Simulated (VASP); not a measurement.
A run of VASP 6.6.1 is set up as follows.

The input INCAR:

```
ALGO = Normal
EDIFF = 1E-6
ENCUT = 500
GGA_COMPAT = False
ISIF = 2
ISMEAR = 0
LASPH = True
LCHARG = False
LREAL = False
LWAVE = False
NBANDS = 11
NELM = 120
PREC = Accurate
SIGMA = 0.01
```

File KPOINTS:

```
k-points
0
Gamma
  10 10 10
```

The input POSCAR:

```
BAs
1.0
    0.0000000000      2.3410826661      2.3410826661
    2.3410826661      0.0000000000      2.3410826661
    2.3410826661      2.3410826661      0.0000000000
B As
1 1
Direct
    0.0000000000      0.0000000000      0.0000000000
    0.7500000000      0.7500000000      0.7500000000
```

Potentials or basis: VASP PAW LDA potentials, release 64 (B, As).

Run with:

```bash
$ cat potpaw_LDA.64/B/POTCAR potpaw_LDA.64/As/POTCAR > POTCAR
$ mpirun -np 1 vasp_std > vasp.out
```

(1) What does it give for the band gap on the k mesh?

(2) What does it give for the pressure?

Results:

(1) 1.07 eV (least direct gap 3.33 eV).

(2) 6.1 GPa.

Caveat: the cell stands under pressure.

Time and hardware: the LDA single point behind this (2 atoms in its input) took 5.9 s on one MPI rank of Intel Xeon 8481C. The host was shared with other jobs.
